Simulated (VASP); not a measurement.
Input of a VASP 6.6.1 run:

The input INCAR:

```
SYSTEM = WS2
  ALGO = Normal
  EDIFF = 1E-6
  ENCUT = 500
  GGA = PS
  GGA_COMPAT = .False.
  ISIF = 2
  ISMEAR = 0
  IVDW = 12
  LASPH = .True.
  LCHARG = .True.
  LELF = .True.
  LREAL = .False.
  LVHAR = .True.
  LWAVE = .False.
  NBANDS = 20
  NELM = 120
  PREC = Accurate
  SIGMA = 0.02
```

Contents of KPOINTS:

```
k-points
0
Gamma
  15 15 15
  0 0 0
```

The input POSCAR:

```
WS2
1.0
    1.5601942032      0.9007785432      5.8402474170
   -1.5601942032      0.9007785432      5.8402474170
    0.0000000000     -1.8015570864      5.8402474170
W S
1 2
Direct
    0.0006371013      0.0006371013      0.0006371013
    0.2445012129      0.2445012129      0.2445012129
    0.4235616858      0.4235616858      0.4235616858
```

Potentials or basis: VASP PAW PBE potentials, release 64 (W_sv, S).

The run is started by

```bash
$ cat potpaw_PBE.64/W_sv/POTCAR potpaw_PBE.64/S/POTCAR > POTCAR
$ mpirun -np 1 vasp_std > vasp.out
```

(1) Estimate the dispersion energy per atom.

(2) Predict the band gap on the k mesh.

(3) Estimate the pressure.

Results:

(1) -0.418 eV.

(2) 0.73 eV (least direct gap 2.03 eV).

(3) 0.1 GPa.

Caveat: the PAW data sets were made with another functional, which shifts forces and pressure a little; spin-orbit coupling is left out, which moves the levels of the heavy elements.

Timing: the PBEsol+D3(BJ) single point behind this (3 atoms in its input) needed 22 min of wall time on one MPI rank of virtual AMD Turin. The host was shared with other jobs.
